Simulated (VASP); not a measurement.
# FeSi (P2_13) in VASP: a series of runs

The runs below take FeSi through single point, with PBE, r2SCAN.

Program: VASP 6.6.1. These are calculated values, not measurements. Logs are shortened: lines on timing, memory, paths and dates and some standing lists are left out, and cuts for length are marked.

## 1. The cell of the first run

It takes space group P2_13 (No. 198, cubic). The conventional cell has a = 4.551 Å, b = 4.551 Å, c = 4.551 Å, α = 90.00°, β = 90.00°, γ = 90.00°. Within 3.1 Å of Fe (site symmetry 3) lie 7 Si at 2.32 to 2.55 Å and 6 Fe at 2.79 Å. Si (site symmetry 3) has 7 Fe at 2.32 to 2.55 Å and 6 Si at 2.82 Å within 3.1 Å.

## 2. Single point, PBE

INCAR reads:

```
SYSTEM = FeSi
ALGO = Normal
EDIFF = 1E-6
ENCUT = 600
GGA = PE
GGA_COMPAT = .FALSE.
ISIF = 2
ISMEAR = -1
LASPH = .TRUE.
LCHARG = .FALSE.
LREAL = .FALSE.
LWAVE = .FALSE.
NBANDS = 34
NELM = 120
PREC = Accurate
SIGMA = 0.05
```

KPOINTS reads:

```
k-points
0
G
  7 7 7
  0 0 0
```

POSCAR reads:

```
FeSi
1.0
    4.5507000000      0.0000000000      0.0000000000
    0.0000000000      4.5507000000      0.0000000000
    0.0000000000      0.0000000000      4.5507000000
Fe Si
4 4
Direct
    0.1365200000      0.1365200000      0.1365200000
    0.3634800000      0.8634800000      0.6365200000
    0.6365200000      0.3634800000      0.8634800000
    0.8634800000      0.6365200000      0.3634800000
    0.8424000000      0.8424000000      0.8424000000
    0.6576000000      0.1576000000      0.3424000000
    0.3424000000      0.6576000000      0.1576000000
    0.1576000000      0.3424000000      0.6576000000
```

Potentials or basis: VASP PAW PBE potentials, release 64 (Fe, Si).

On the command line:

```sh
cat potpaw_PBE.64/Fe/POTCAR potpaw_PBE.64/Si/POTCAR > POTCAR
mpirun -np 1 vasp_std > vasp.out
```

OUTCAR:

```text
SYSTEM = FeSi
   EDIFF = 1E-6
   ENCUT = 600
   GGA = PE
   ISIF = 2
   ISMEAR = -1
   LASPH = .TRUE.
   LREAL = .FALSE.
   NELM = 120
   PREC = Accurate

 ion  position               nearest neighbor table
   1  0.137  0.137  0.137-   5 2.32   6 2.37   7 2.37   8 2.37   7 2.55   8 2.55   6 2.55   3 2.79
                             4 2.79   2 2.79   2 2.79   4 2.79   3 2.79
   2  0.363  0.863  0.637-   6 2.32   5 2.37   7 2.37   8 2.37   7 2.55   8 2.55   5 2.55   1 2.79
                             1 2.79   3 2.79   3 2.79   4 2.79   4 2.79
   3  0.637  0.363  0.863-   7 2.32   6 2.37   5 2.37   8 2.37   8 2.55   6 2.55   5 2.55   1 2.79
                             4 2.79   2 2.79   2 2.79   4 2.79   1 2.79
   4  0.863  0.637  0.363-   8 2.32   6 2.37   7 2.37   5 2.37   6 2.55   5 2.55   7 2.55   1 2.79
                             3 2.79   2 2.79   1 2.79   2 2.79   3 2.79
   5  0.842  0.842  0.842-   1 2.32   2 2.37   3 2.37   4 2.37   3 2.55   4 2.55   2 2.55   6 2.82
                             7 2.82   8 2.82   6 2.82   8 2.82   7 2.82
   6  0.658  0.158  0.342-   2 2.32   1 2.37   3 2.37   4 2.37   3 2.55   4 2.55   1 2.55   8 2.82
                             5 2.82   5 2.82   7 2.82   7 2.82   8 2.82
   7  0.342  0.658  0.158-   3 2.32   2 2.37   1 2.37   4 2.37   4 2.55   2 2.55   1 2.55   8 2.82
                             5 2.82   8 2.82   6 2.82   6 2.82   5 2.82
   8  0.158  0.342  0.658-   4 2.32   2 2.37   3 2.37   1 2.37   2 2.55   1 2.55   3 2.55   7 2.82
                             5 2.82   7 2.82   5 2.82   6 2.82   6 2.82

  LATTYP: Found a simple cubic cell.
 ALAT       =     4.5507000000

  Lattice vectors:

 A1 = (   4.5507000000,   0.0000000000,   0.0000000000)
 A2 = (   0.0000000000,   4.5507000000,   0.0000000000)
 A3 = (   0.0000000000,   0.0000000000,   4.5507000000)

Analysis of symmetry for initial positions (statically):
=====================================================================
 Subroutine PRICEL returns:
 Original cell was already a primitive cell.

 Routine SETGRP: Setting up the symmetry group for a
 simple cubic supercell.

 Subroutine GETGRP returns: Found 12 space group operations
 (whereof  3 operations were pure point group operations)
 out of a pool of 48 trial point group operations.

The static configuration has the point symmetry C_3 .
 The point group associated with its full space group is T   .

Analysis of symmetry for dynamics (positions and initial velocities):
=====================================================================
 Subroutine PRICEL returns:
 Original cell was already a primitive cell.

 Routine SETGRP: Setting up the symmetry group for a
 simple cubic supercell.

 Subroutine GETGRP returns: Found 12 space group operations
 (whereof  3 operations were pure point group operations)
 out of a pool of 48 trial point group operations.

The dynamic configuration has the point symmetry C_3 .
 The point group associated with its full space group is T   .

 Subroutine INISYM returns: Found 12 space group operations
 (whereof  3 operations are pure point group operations),
 and found     1 'primitive' translations

----------------------------------------------------------------------------------------

                                     Primitive cell

  volume of cell :      94.2399

  direct lattice vectors                    reciprocal lattice vectors
     4.550700000  0.000000000  0.000000000     0.219746413  0.000000000  0.000000000
     0.000000000  4.550700000  0.000000000     0.000000000  0.219746413  0.000000000
     0.000000000  0.000000000  4.550700000     0.000000000  0.000000000  0.219746413

  length of vectors
     4.550700000  4.550700000  4.550700000     0.219746413  0.219746413  0.219746413

  position of ions in fractional coordinates (direct lattice)
     0.136520000  0.136520000  0.136520000
     0.363480000  0.863480000  0.636520000
     0.636520000  0.363480000  0.863480000
     0.863480000  0.636520000  0.363480000
     0.842400000  0.842400000  0.842400000
     0.657600000  0.157600000  0.342400000
     0.342400000  0.657600000  0.157600000
     0.157600000  0.342400000  0.657600000

  ion indices of the primitive-cell ions
   primitive index   ion index
                 1           1
                 2           2
                 3           3
                 4           4
                 5           5
                 6           6
                 7           7
                 8           8

----------------------------------------------------------------------------------------

 KPOINTS: k-points

Automatic generation of k-mesh.
 Grid dimensions read from file:
 generate k-points for:    7    7    7

 Generating k-lattice:

  Cartesian coordinates                     Fractional coordinates (reciprocal lattice)
     0.031392345  0.000000000  0.000000000     0.142857143  0.000000000  0.000000000
[... 84 lines left out ...]
  ext. energy  EPLUGINS =         0.00000000
  ---------------------------------------------------
  free energy    TOTEN  =       -58.50687682 eV

  energy without entropy =      -58.45844501  energy(sigma->0) =      -58.48266091

 E-fermi :   8.9496     XC(G=0): -12.4634

 val. band max:        8.8809182481   @ k =   0.1429   0.1429   0.1429
 cond. band min:       9.0202167140   @ k =   0.2857   0.2857   0.0000
 fundamental gap:      0.1392984659
 Fermi energy:         8.9495907465

 k-point     1 :       0.0000    0.0000    0.0000
  band No.  band energies     occupation
      1      -3.8568      2.00000
      2       1.2619      2.00000
      3       1.2619      2.00000
      4       1.2619      2.00000
      5       4.0942      2.00000
      6       4.0942      2.00000
[... 26 lines left out ...]
     33      12.8516      0.00000
     34      12.8516      0.00000

 k-point     2 :       0.1429    0.0000    0.0000
  band No.  band energies     occupation
      1      -3.7135      2.00000
      2       0.4006      2.00000
      3       1.3506      2.00000
      4       1.8770      2.00000
      5       3.6126      2.00000
      6       4.1821      2.00000
[... 26 lines left out ...]
     33      13.0168      0.00000
     34      13.0846      0.00000

 k-point     3 :       0.2857    0.0000    0.0000
  band No.  band energies     occupation
      1      -3.2897      2.00000
      2      -0.6515      2.00000
      3       1.6072      2.00000
      4       2.3267      2.00000
      5       3.3874      2.00000
      6       4.3323      2.00000
[... 26 lines left out ...]
     33      13.3249      0.00000
     34      13.3262      0.00000

 k-point     4 :       0.4286    0.0000    0.0000
  band No.  band energies     occupation
      1      -2.6054      2.00000
      2      -1.7007      2.00000
      3       1.9930      2.00000
      4       2.3718      2.00000
      5       3.5062      2.00000
      6       4.0160      2.00000
[... 26 lines left out ...]
     33      13.5775      0.00000
     34      13.5925      0.00000

 k-point     5 :       0.1429    0.1429    0.0000
  band No.  band energies     occupation
      1      -3.5712      2.00000
      2       0.2427      2.00000
      3       1.0212      2.00000
      4       2.1639      2.00000
      5       3.5017      2.00000
      6       4.3086      2.00000
[... 621 lines left out ...]
 k-point    22 :       0.4286    0.2857    0.2857
  band No.  band energies     occupation
      1      -1.5899      2.00000
      2      -0.8380      2.00000
      3       0.6170      2.00000
      4       1.1690      2.00000
      5       2.4927      2.00000
      6       3.0222      2.00000
[... 26 lines left out ...]
     33      13.6496      0.00000
     34      14.3060      0.00000

 k-point    23 :       0.4286    0.4286    0.2857
  band No.  band energies     occupation
      1      -1.0356      2.00000
      2      -0.5929      2.00000
      3       0.3059      2.00000
      4       0.6758      2.00000
      5       2.5709      2.00000
      6       2.8874      2.00000
[... 26 lines left out ...]
     33      14.2237      0.00000
     34      14.4221      0.00000

 k-point    24 :       0.4286    0.4286    0.4286
  band No.  band energies     occupation
      1      -0.5366      2.00000
      2      -0.2394      2.00000
      3       0.2583      2.00000
      4       0.5100      2.00000
      5       2.3652      2.00000
      6       2.5995      2.00000
[... 26 lines left out ...]
     33      14.4435      0.00000
     34      14.6306      0.00000

------------------------ aborting loop because EDIFF is reached ----------------------------------------

  FORCE on cell =-STRESS in cart. coord.  units (eV):
  Direction    XX          YY          ZZ          XY          YZ          ZX
  --------------------------------------------------------------------------------------
  -------------------------------------------------------------------------------------
  Total       -7.9969412     -7.9969412     -7.9969412      0.0000000      0.0000000      0.0000000
  in kB     -135.9564655   -135.9564655   -135.9564655      0.0000000      0.0000000      0.0000000
  external PRESSURE =    -135.9564655 kB  Pullay stress =       0.0000000 kB

 VOLUME and BASIS-vectors are now :
 -----------------------------------------------------------------------------
  energy-cutoff  :      600.00
  volume of cell :       94.24
      direct lattice vectors                 reciprocal lattice vectors
     4.550700000  0.000000000  0.000000000     0.219746413  0.000000000  0.000000000
     0.000000000  4.550700000  0.000000000     0.000000000  0.219746413  0.000000000
     0.000000000  0.000000000  4.550700000     0.000000000  0.000000000  0.219746413

 POSITION                                       TOTAL-FORCE (eV/Angst)
 -----------------------------------------------------------------------------------
      0.62126      0.62126      0.62126        -0.125171     -0.125171     -0.125171
      1.65409      3.92944      2.89661         0.125171      0.125171     -0.125171
      2.89661      1.65409      3.92944        -0.125171      0.125171      0.125171
      3.92944      2.89661      1.65409         0.125171     -0.125171      0.125171
      3.83351      3.83351      3.83351        -0.147304     -0.147304     -0.147304
      2.99254      0.71719      1.55816         0.147304      0.147304     -0.147304
      1.55816      2.99254      0.71719        -0.147304      0.147304      0.147304
      0.71719      1.55816      2.99254         0.147304     -0.147304      0.147304
 -----------------------------------------------------------------------------------
    total drift:                               -0.000001     -0.000001      0.000000

  FREE ENERGIE OF THE ION-ELECTRON SYSTEM (eV)
  ---------------------------------------------------
  free  energy   TOTEN  =       -58.5068768199 eV

  energy  without entropy=      -58.4584450051  energy(sigma->0) =      -58.48266091
```

Run time: 64 s. Hardware: 1 thread of Oxide Virtual Turin-like, shared host; peak memory 0.21 GiB.

What came out:

| Quantity | Value |
| --- | --- |
| Free energy | -58.5069 eV |
| Pressure | -13.6 GPa |
| Largest force | 0.255 eV/Å |
| Band gap on the k mesh | 0.14 eV (least direct gap 0.17 eV) |

Forces in eV/Å, atoms in the order of the input:
```
Fe  -0.125 -0.125 -0.125
Fe   0.125  0.125 -0.125
Fe  -0.125  0.125  0.125
Fe   0.125 -0.125  0.125
Si  -0.147 -0.147 -0.147
Si   0.147  0.147 -0.147
Si  -0.147  0.147  0.147
Si   0.147 -0.147  0.147
```

Levels at points of the mesh, in eV from the valence-band top:
```
           k point  band 21  band 22  band 23  band 24  band 25  band 26  band 27  band 28
(0.00, 0.00, 0.00)    -0.26    -0.26    -0.03    -0.03     0.58     0.58     0.58     2.69
```

Caveat: the cell stands under tension; an odd mesh through Γ misses points on the zone boundary, where band edges can lie.

## 3. Single point, r2SCAN

POSCAR is that of step 2.

INCAR.step1 reads:

```
SYSTEM = FeSi
  ALGO = Normal
  EDIFF = 1E-5
  ENCUT = 660
  GGA = PE
  GGA_COMPAT = .FALSE.
  ISMEAR = -1
  LASPH = .TRUE.
  LCHARG = .FALSE.
  LREAL = .FALSE.
  LWAVE = .TRUE.
  NBANDS = 34
  NELM = 120
  PREC = Accurate
  SIGMA = 0.05
```

INCAR.step2 reads:

```
SYSTEM = FeSi
  ALGO = Normal
  EDIFF = 1E-6
  ENCUT = 660
  GGA_COMPAT = .FALSE.
  ISIF = 2
  ISMEAR = -1
  ISTART = 1
  LASPH = .TRUE.
  LCHARG = .TRUE.
  LELF = .TRUE.
  LMIXTAU = .TRUE.
  LREAL = .FALSE.
  LVHAR = .TRUE.
  LWAVE = .FALSE.
  METAGGA = R2SCAN
  NBANDS = 34
  NELM = 120
  PREC = Accurate
  SIGMA = 0.05
```

KPOINTS is that of step 2.

Potentials or basis: VASP PAW PBE potentials, release 64 (Fe, Si).

On the command line:

```sh
cat potpaw_PBE.64/Fe/POTCAR potpaw_PBE.64/Si/POTCAR > POTCAR
cp INCAR.step1 INCAR
mpirun -np 1 vasp_std > vasp.out
cp INCAR.step2 INCAR
mpirun -np 1 vasp_std > vasp.out
```

Run time: 5 min. Hardware: 1 thread of Oxide Virtual Turin-like, shared host; peak memory 0.27 GiB.

The run converged. Its results:

| Item | Value |
| --- | --- |
| Free energy | -94.1644 eV |
| Pressure | -20.1 GPa |
| Largest force | 0.302 eV/Å |
| Band gap on the k mesh | 0.30 eV (least direct gap 0.32 eV) |

Forces in eV/Å, atoms in the order of the input:
```
Fe  -0.175 -0.175 -0.175
Fe   0.175  0.175 -0.175
Fe  -0.175  0.175  0.175
Fe   0.175 -0.175  0.175
Si  -0.174 -0.174 -0.174
Si   0.174  0.174 -0.174
Si  -0.174  0.174  0.174
Si   0.174 -0.174  0.174
```

Levels at points of the mesh, in eV from the valence-band top:
```
           k point  band 20  band 21  band 22  band 23  band 24  band 25  band 26  band 27  band 28  band 29
(0.00, 0.00, 0.00)    -0.34    -0.34    -0.34    -0.10    -0.10     0.72     0.72     0.72     2.89     2.89
```

Caveat: the cell stands under tension; the PAW data sets were made with another functional, which shifts forces and pressure a little; an odd mesh through Γ misses points on the zone boundary, where band edges can lie. Spin polarisation is off, so any magnetic state and its effect on volume and gap are missing.

## 4. Single point, PBE, collinear spin, ferromagnetic start

INCAR reads:

```
  PREC = Accurate
  ENCUT = 600
  EDIFF = 1E-6
  ISMEAR = -1
  SIGMA = 0.05
  LREAL = False
  LASPH = True
  NELM = 200
  ALGO = Normal
  ISIF = 2
  LWAVE = False
  LCHARG = False
  ISPIN = 2
  MAGMOM = 4 4 4 4 0 0 0 0
  LORBIT = 11
  LMAXMIX = 4
  GGA = PE
  NBANDS = 38
  GGA_COMPAT = False
```

KPOINTS reads:

```
regular mesh
0
Gamma
  7 7 7
```

POSCAR is that of step 3.

On the command line:

```sh
cat potpaw_PBE.64/Fe/POTCAR potpaw_PBE.64/Si/POTCAR > POTCAR
mpirun -np 1 vasp_std > vasp.out
```

Run time: 3.2 min. Hardware: 1 thread of Oxide Virtual Turin-like, shared host; peak memory 0.29 GiB.

The run converged. Its results:

- Free energy: -58.5090 eV
- Pressure: -10.3 GPa
- Largest force: 0.096 eV/Å
- Net moment: 3.75 μB per cell
- Site moments: Fe +1.03; Si -0.05 μB
- Valence electrons inside the program's atomic spheres: Fe 7.47; Si 1.60

Forces on the atoms (eV/Å):
```
Fe  -0.013 -0.013 -0.013
Fe   0.013  0.013 -0.013
Fe  -0.013  0.013  0.013
Fe   0.013 -0.013  0.013
Si   0.055  0.055  0.055
Si  -0.055 -0.055  0.055
Si   0.055 -0.055 -0.055
Si  -0.055  0.055 -0.055
```

Levels at points of the mesh, in eV from the Fermi level:
Spin up:
```
           k point  band 24  band 25  band 26  band 27  band 28  band 29
(0.00, 0.00, 0.00)    -0.70     0.03     0.03     0.03     2.48     2.48
```
Spin down:
```tsv
k point	band 20	band 21	band 22	band 23	band 24	band 25
(0.00, 0.00, 0.00)	0.10	0.10	0.10	0.31	0.31	1.13
```

Caveat: the cell stands under tension.

## 5. Single point, r2SCAN, collinear spin, ferromagnetic start

POSCAR is that of step 4.

INCAR.step1 reads:

```
PREC = Accurate
ENCUT = 660
ISMEAR = -1
SIGMA = 0.05
LREAL = False
LASPH = True
NELM = 200
ISPIN = 2
MAGMOM = 4 4 4 4 0 0 0 0
LMAXMIX = 4
NBANDS = 38
GGA = PE
ALGO = Normal
EDIFF = 1E-5
LWAVE = True
LCHARG = False
GGA_COMPAT = False
```

INCAR.step2 reads:

```
PREC = Accurate
ENCUT = 660
EDIFF = 1E-6
ISMEAR = -1
SIGMA = 0.05
LREAL = False
LASPH = True
NELM = 200
ALGO = Normal
ISIF = 2
LWAVE = False
LCHARG = True
ISPIN = 2
MAGMOM = 4 4 4 4 0 0 0 0
LORBIT = 11
LMAXMIX = 4
METAGGA = R2SCAN
LMIXTAU = True
LELF = True
LVHAR = True
NBANDS = 38
ISTART = 1
GGA_COMPAT = False
```

KPOINTS is that of step 4.

On the command line:

```sh
cat potpaw_PBE.64/Fe/POTCAR potpaw_PBE.64/Si/POTCAR > POTCAR
cp INCAR.step1 INCAR
mpirun -np 1 vasp_std > vasp.out
cp INCAR.step2 INCAR
mpirun -np 1 vasp_std > vasp.out
```

It took 13 min on 1 thread of Oxide Virtual Turin-like, shared host; peak memory 0.39 GiB.

Results (log left out):

```yaml
Free_energy: -94.4668 eV
Pressure: -13.6 GPa
Largest_force: 0.204 eV/Å
Net_moment: 4.73 μB per cell
Site_moments: Fe +1.40; Si -0.09 μB
Valence_electrons_inside_the_program's_atomic_spheres: Fe 7.48; Si 1.60
```

Forces in eV/Å, atoms in the order of the input:
```
Fe  -0.067 -0.067 -0.067
Fe   0.067  0.067 -0.067
Fe  -0.067  0.067  0.067
Fe   0.067 -0.067  0.067
Si   0.118  0.118  0.118
Si  -0.118 -0.118  0.118
Si   0.118 -0.118 -0.118
Si  -0.118  0.118 -0.118
```

Levels at points of the mesh, in eV from the Fermi level:
Spin up:
```
           k point  band 23  band 24  band 25  band 26  band 27  band 28  band 29  band 30
(0.00, 0.00, 0.00)    -1.38    -1.38    -0.62    -0.62    -0.62     2.33     2.33     2.33
```
Spin down:
```tsv
k point	band 18	band 19	band 20	band 21	band 22	band 23	band 24	band 25	band 26	band 27
(0.00, 0.00, 0.00)	-1.77	-1.77	0.18	0.18	0.18	0.47	0.47	1.53	1.53	1.53
```

Caveat: the cell stands under tension; the PAW data sets were made with another functional, which shifts forces and pressure a little.

## 6. The runs side by side

| level | spin | cutoff (eV) | gap on the mesh (eV) | pressure (GPa) | moment (μB) | largest force (eV/Å) |
| --- | --- | --- | --- | --- | --- | --- |
| PBE | off | 600 | 0.14 | -13.6 | - | 0.26 |
| r2SCAN | off | 660 | 0.30 | -20.1 | - | 0.30 |
| PBE | collinear, ferromagnetic start | 600 | none | -10.3 | 3.75 | 0.10 |
| r2SCAN | collinear, ferromagnetic start | 660 | none | -13.6 | 4.73 | 0.20 |

Alike in all rows: task single point; potentials or basis VASP PAW PBE potentials, release 64 (Fe, Si); cell as given; k mesh 7 × 7 × 7; smearing fermi-dirac 0.05 eV.

On the cell as given the gap runs from zero (PBE) to 0.30 eV (r2SCAN). The pressure there spans -20.1 GPa (r2SCAN) to -10.3 GPa (PBE); a positive pressure means that this level wants a larger cell, a negative one a smaller.

Caveats: the cell stands under tension; an odd mesh through Γ misses points on the zone boundary, where band edges can lie (at least some runs); the PAW data sets were made with another functional, which shifts forces and pressure a little (at least some runs).

Total energies depend on the potentials used, so only differences within one code and one set of settings carry meaning.
